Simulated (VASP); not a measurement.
# I: single point with PBEsol

Crystal: I.

```xyz
1
Lattice="2.6595 -3.8547 0.0254 2.6595 3.8547 0.0254 -1.6744 0.0000 2.4827" Properties=species:S:1:pos:R:3 pbc="T T T"
I     1.8223    0.0000    1.2667
```

This cell differs from its parent crystal: strained.

```yaml
Program: VASP 6.6.1
Task: single point
Functional: PBEsol
Potentials_or_basis: VASP PAW PBE potentials, release 64 (I)
Cutoff: 520 eV
k_mesh: 12 × 12 × 18
Occupations: gaussian, width 0.1 eV
Spin: no spin polarisation
```

- Pressure: -1.9 GPa
- Band gap on the k mesh: zero (an odd number of electrons rules out a gap without spin polarisation)

Stress tensor (GPa, compression positive):
```
-2.10  0.00  1.34
 0.00 -0.36  0.00
 1.34  0.00 -3.18
```

Levels at points of the mesh, in eV from the Fermi level:
| k point | band 1 | band 2 | band 3 | band 4 | band 5 | band 6 | band 7 | band 8 |
| --- | --- | --- | --- | --- | --- | --- | --- | --- |
| (0.00, 0.00, 0.00) | -12.82 | -1.23 | -1.20 | 3.48 | 4.52 | 8.14 | 8.22 | 10.32 |
| (0.50, 0.00, 0.00) | -12.64 | -2.80 | -1.57 | 3.48 | 5.51 | 9.91 | 10.18 | 12.35 |
| (0.50, 0.50, 0.00) | -12.65 | -2.75 | -1.58 | 3.35 | 5.48 | 9.73 | 9.92 | 12.34 |
| (0.00, 0.00, 0.50) | -10.48 | -4.60 | -0.56 | 0.02 | 5.65 | 6.65 | 11.44 | 11.50 |
| (0.50, 0.00, 0.50) | -10.56 | -4.71 | -0.11 | 0.35 | 6.20 | 8.13 | 9.45 | 9.90 |
| (0.50, 0.50, 0.50) | -10.47 | -4.59 | -0.57 | -0.03 | 5.64 | 6.55 | 11.54 | 11.65 |

Run time: 100 s on 1 thread of Intel(R) Xeon(R) Platinum 8488C (Sapphire Rapids), with other jobs on the host, peak memory 0.44 GiB.

Caveat: the cell differs from its parent crystal (strained); the PAW data sets were made with another functional, which shifts forces and pressure a little; spin-orbit coupling is left out, which moves the levels of the heavy elements; an odd number of electrons without spin polarisation forces a metal; a magnetic or distorted state may lie lower.
